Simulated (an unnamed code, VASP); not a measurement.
# NaCaF3: VASP beside the unnamed code

POSCAR

```
NaCaF3
1.0
    4.3805651498      0.1095141287      0.0000000000
    0.1095141287      4.3805651498      0.0000000000
    0.0000000000      0.0000000000      4.3805651498
Na Ca F
1 1 3
Direct
    0.0000000000      0.0000000000      0.0000000000
    0.5000000000      0.5000000000      0.5000000000
    0.5000000000      0.5000000000      0.0000000000
    0.5000000000      0.0000000000      0.5000000000
    0.0000000000      0.5000000000      0.5000000000
```

The input INCAR.step1:

```
PREC     = Accurate       # precision mode
ENCUT    = 520            # plane-wave cutoff, eV
EDIFF    = 1E-5           # SCF threshold, eV
ISMEAR   = 0              # smearing method
SIGMA    = 0.01           # smearing width, eV
LREAL    = False          # projectors in reciprocal space
LASPH    = True           # aspherical terms in the spheres
NELM     = 80             # most SCF steps
ALGO     = Normal         # electronic algorithm
ISIF     = 2              # what is computed and relaxed
LWAVE    = True           # write WAVECAR
LCHARG   = False          # write CHGCAR
GGA      = PE             # functional
NBANDS   = 27             # bands
KPAR     = 2
```

File INCAR.step2:

```
PREC     = Accurate       # precision mode
ENCUT    = 520            # plane-wave cutoff, eV
EDIFF    = 1E-6           # SCF threshold, eV
ISMEAR   = 0              # smearing method
SIGMA    = 0.01           # smearing width, eV
LREAL    = False          # projectors in reciprocal space
LASPH    = True           # aspherical terms in the spheres
NELM     = 80             # most SCF steps
ALGO     = Normal         # electronic algorithm
ISIF     = 2              # what is computed and relaxed
LWAVE    = False          # write WAVECAR
LCHARG   = False          # write CHGCAR
GGA      = PE             # functional
LHFCALC  = True           # exact exchange
HFSCREEN = 0.2079         # screening, 1/A
PRECFOCK = Fast         
ISTART   = 1            
NBANDS   = 27             # bands
KPAR     = 2
```

Contents of KPOINTS:

```
Automatic mesh
0
Gamma
  4 4 4
```

Input for the unnamed code:

```yaml
crystal:
  lattice:
    - [4.3805651498, 0.1095141287, 0.0]
    - [0.1095141287, 4.3805651498, 0.0]
    - [0.0, 0.0, 4.3805651498]
  atoms:
    - { symbol: Na, position: [0.0, 0.0, 0.0] }
    - { symbol: Ca, position: [0.5, 0.5, 0.5] }
    - { symbol: F, position: [0.5, 0.5, 0.0] }
    - { symbol: F, position: [0.5, 0.0, 0.5] }
    - { symbol: F, position: [0.0, 0.5, 0.5] }
kpoints:
  mp_grid: { grid: [4, 4, 4] }
  band_path:
    path:
      - [0.0, 0.0, 0.0]
      - [0.0, 0.5, 0.0]
      - [0.5, 0.5, 0.0]
      - [0.5, 0.5, 0.5]
      - [-0.5, -0.5, 0.479167]
    npoints: 1
hamiltonian:
  xc: hse06
scf:
  occupations: { method: fixed }
  n_extra_bands: 5
output:
  forces: true
  stress: true
  eigenvalues: true
```

Change from the starting cell: shear_xy strain +5.0%.

Alike in both runs: task single point; functional HSE06; k mesh 4 × 4 × 4; no spin polarisation.

|  | VASP | unnamed code |
| --- | --- | --- |
| version | VASP 6.6.1 | unnamed code |
| potentials or method | VASP PAW PBE potentials, release 64 (Na_pv, Ca_sv, F) | plane waves, PAW |
| plane-wave cutoff (eV) | 520 | 420 |
| occupations | gaussian, width 0.01 eV | fixed |
| valence electrons in the cell | 38 | 40 |

VASP gave:

* gap on the k mesh at the Fermi level (eV): 7.05
* pressure (GPa): 1.1
* traceless stress, the component that is largest in VASP (GPa): -0.64

Task: Estimate the unnamed code's values.

Result: gap on the k mesh at the Fermi level (eV): 7.07; pressure (GPa): 0.7; traceless stress, the component that is largest in VASP (GPa): -0.66.

VASP's potentials hold 38 valence electrons a cell and the unnamed code's 40, so a difference there can come from the potentials and not from the codes. The unnamed code's warnings: stress exchange threshold loose, stress scf threshold loose.

Run times:

|  | VASP | unnamed code |
| --- | --- | --- |
| wall time | not given | 35 s |
| run on | 2 cores (one MPI rank each) | 2 threads |
| processor | Intel Xeon Platinum 8259CL (Skylake/Cascade Lake) | not recorded |
| launch command | `mpirun -np 2 vasp_std > vasp.out` | `dft run input.yaml --threads 2 --pin off --max-ram 2211MiB --backend cpu --events-out ev --progress --plain --runs-dir out` |

Each time is that of a single run on a host shared with other jobs, which can slow it. A run may also have computed things that aren't shown. The unnamed code was a development build.
